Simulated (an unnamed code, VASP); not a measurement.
# HfS2: VASP beside the unnamed code

The input INCAR:

```
  ALGO = Normal
  DIPOL = 0.5 0.5 0.634
  EDIFF = 1E-6
  ENCUT = 400
  GGA = PS
  GGA_COMPAT = F
  IDIPOL = 3
  ISIF = 2
  ISMEAR = 0
  IVDW = 12
  LASPH = T
  LCHARG = T
  LDIPOL = T
  LELF = T
  LREAL = F
  LVACPOTAV = T
  LVHAR = T
  LWAVE = F
  NBANDS = 18
  NELM = 120
  NELMDL = -8
  PREC = Accurate
  SIGMA = 0.04
```

File KPOINTS:

```
k-points
0
Gamma
  12 12 1
```

The input POSCAR:

```
HfS2
1.0
    3.4439768470      0.0000000000      0.0000000000
   -1.7219884235      2.9825714395      0.0000000000
    0.0000000000      0.0000000000     24.7000000000
S Hf
2 1
Direct
    0.3333333333      0.6666666667      0.5728219728
    0.0000000000      0.0000000000      0.6953297062
    0.6666666667      0.3333333333      0.6342924408
```

Input for the unnamed code:

```yaml
crystal:
  lattice:
    - [3.443976847, 0.0, 0.0]
    - [-1.7219884235, 2.9825714395, 0.0]
    - [0.0, 0.0, 24.7]
  atoms:
    - { symbol: S, position: [0.3333333333, 0.6666666667, 0.5728219728] }
    - { symbol: Hf, position: [0.6666666667, 0.3333333333, 0.6342924408] }
    - { symbol: S, position: [0.0, 0.0, 0.6953297062] }
basis:
  ecutwfc: 420
kpoints:
  mp_grid: { grid: [12, 12, 1] }
hamiltonian:
  xc: pbesol
  dispersion: d3bj
  pseudopotentials: { kind: paw, paw: { folder: soft_1 } }
scf:
  occupations: { method: gaussian, width: 0.04 }
  n_extra_bands: 7
  max_iter: 160
output:
  forces: true
  eigenvalues: true
efield:
  axis: 3
  dipole_correction: true
```

Alike in both runs: task single point; functional PBEsol; dispersion D3(BJ); k mesh 12 × 12 × 1; occupations gaussian, width 0.04 eV; no spin polarisation.

|  | VASP | unnamed code |
| --- | --- | --- |
| version | VASP 6.6.1 | unnamed code |
| potentials or method | VASP PAW PBE potentials, release 64 (S, Hf_pv), cutoff 400 eV | scalar-relativistic, plane waves, PAW |
| valence electrons in the cell | 22 | 38 |

VASP gave:

* gap on the k mesh at the Fermi level (eV): 0.49
* least direct gap on the mesh (eV): 1.59
* rms of the force components (eV/Å): 0.059

Problem. What did the unnamed code give for the same quantities?

Solution. gap on the k mesh at the Fermi level (eV): 0.46; least direct gap on the mesh (eV): 1.57; rms of the force components (eV/Å): 0.048.

VASP's potentials were made for PBE, not for PBEsol, and the unnamed code warns of the same on its side. VASP's potentials hold 22 valence electrons a cell and the unnamed code's 38, so a difference there can come from the potentials and not from the codes.

Spin-orbit coupling is off throughout.

Cost of the runs:

|  | VASP | unnamed code |
| --- | --- | --- |
| wall time | not given | 7.7 s |
| run on | 1 core | 2 threads |
| processor | Intel Xeon 8259CL | Arm Neoverse V1 |
| launch command | `mpirun -np 1 vasp_std > vasp.out` | `dft run input.yaml --threads 2 --pin off --max-ram 5120MiB --backend cpu --events-out ev --progress --plain --runs-dir out` |

Each run was timed once on a shared host, so it is rough. A time includes anything else that the run computed. The unnamed code was a development build.
